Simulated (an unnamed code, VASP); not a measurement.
# One calculation of Sn3C, two programs

Contents of POSCAR:

```
Sn3C
1.0
    3.8806938750      0.0000000000      0.0000000000
    0.0000000000      3.8806938750      0.0000000000
    0.0000000000      0.0000000000      6.5575212838
C Sn
1 3
Direct
    0.0000000000      0.0000000000      0.0000000000
    0.0000000000      0.5000000000      0.1788197006
    0.5000000000      0.5000000000      0.5000000000
    0.5000000000      0.0000000000      0.8211802994
```

Contents of INCAR.step1:

```
ALGO     = Normal         # electronic algorithm
EDIFF    = 1E-5           # SCF threshold, eV
ENCUT    = 520            # plane-wave cutoff, eV
GGA      = PE             # functional
GGA_COMPAT= False        
ISIF     = 2              # what is computed and relaxed
ISMEAR   = -1             # smearing method
LASPH    = True           # aspherical terms in the spheres
LCHARG   = False          # write CHGCAR
LREAL    = False          # projectors in reciprocal space
LWAVE    = True           # write WAVECAR
NBANDS   = 31             # bands
NELM     = 120            # most SCF steps
PREC     = Accurate       # precision mode
SIGMA    = 0.02           # smearing width, eV
```

The input INCAR.step2:

```
ALGO     = Normal         # electronic algorithm
EDIFF    = 1E-6           # SCF threshold, eV
ENCUT    = 520            # plane-wave cutoff, eV
GGA      = PE             # functional
GGA_COMPAT= False        
HFSCREEN = 0.2079         # screening, 1/A
ISIF     = 2              # what is computed and relaxed
ISMEAR   = -1             # smearing method
ISTART   = 1            
LASPH    = True           # aspherical terms in the spheres
LCHARG   = False          # write CHGCAR
LHFCALC  = True           # exact exchange
LREAL    = False          # projectors in reciprocal space
LWAVE    = False          # write WAVECAR
NBANDS   = 31             # bands
NELM     = 120            # most SCF steps
PREC     = Accurate       # precision mode
PRECFOCK = Normal       
SIGMA    = 0.02           # smearing width, eV
```

File KPOINTS:

```
k-points
0
Gamma
  4 4 2
```

Input for the unnamed code:

```yaml
crystal:
  lattice:
    - [3.880693875, 0.0, 0.0]
    - [0.0, 3.880693875, 0.0]
    - [0.0, 0.0, 6.5575212838]
  atoms:
    - { symbol: C, position: [0.0, 0.0, 0.0] }
    - { symbol: Sn, position: [0.0, 0.5, 0.1788197006] }
    - { symbol: Sn, position: [0.5, 0.5, 0.5] }
    - { symbol: Sn, position: [0.5, 0.0, 0.8211802994] }
kpoints:
  mp_grid: { grid: [4, 4, 2] }
hamiltonian:
  xc: hse06
scf:
  occupations: { method: fermi_dirac, width: 0.02 }
  n_extra_bands: 5
output:
  forces: true
  stress: true
  eigenvalues: true
```

Alike in both runs: task single point; functional HSE06; k mesh 4 × 4 × 2; occupations fermi-dirac, width 0.02 eV; no spin polarisation.

```csv
,VASP,unnamed code
version,VASP 6.6.1,unnamed code
potentials or method,"VASP PAW PBE potentials, release 64 (C, Sn_d)","plane waves, PAW"
plane-wave cutoff (eV),520,420
valence electrons in the cell,46,46
```

```tsv
	VASP	unnamed code	unnamed code less VASP
pressure (GPa)	-0.2	-0.2	+0.02
traceless stress, the component that is largest in VASP (GPa)	2.00	2.01	+0.011
rms of the force components (eV/Å)	0.237	0.237	+0.0006
```

Atom by atom the forces differ by 0.001 eV/Å (rms over components). The functional is the same, so the differences come from potentials, cutoffs and numerics. The unnamed code's warnings: filled band counts differ across k points, stress exchange threshold loose, stress scf threshold loose.

The k mesh is coarse, so the values compare programs but aren't converged.

Run times:

|  | unnamed code | VASP |
| --- | --- | --- |
| wall time | 31 s | not given |
| run on | 4 threads | 1 core |
| processor | Arm Neoverse N1 | virtual AMD Turin |
| launch command | `dft run input.yaml --threads 4 --pin off --max-ram 3686MiB --backend cpu --events-out ev --progress --plain --runs-dir out` | `mpirun -np 1 vasp_std > vasp.out` |

Each time is that of a single run on a host shared with other jobs, which can slow it. A time includes anything else that the run computed. The unnamed code was a development build.
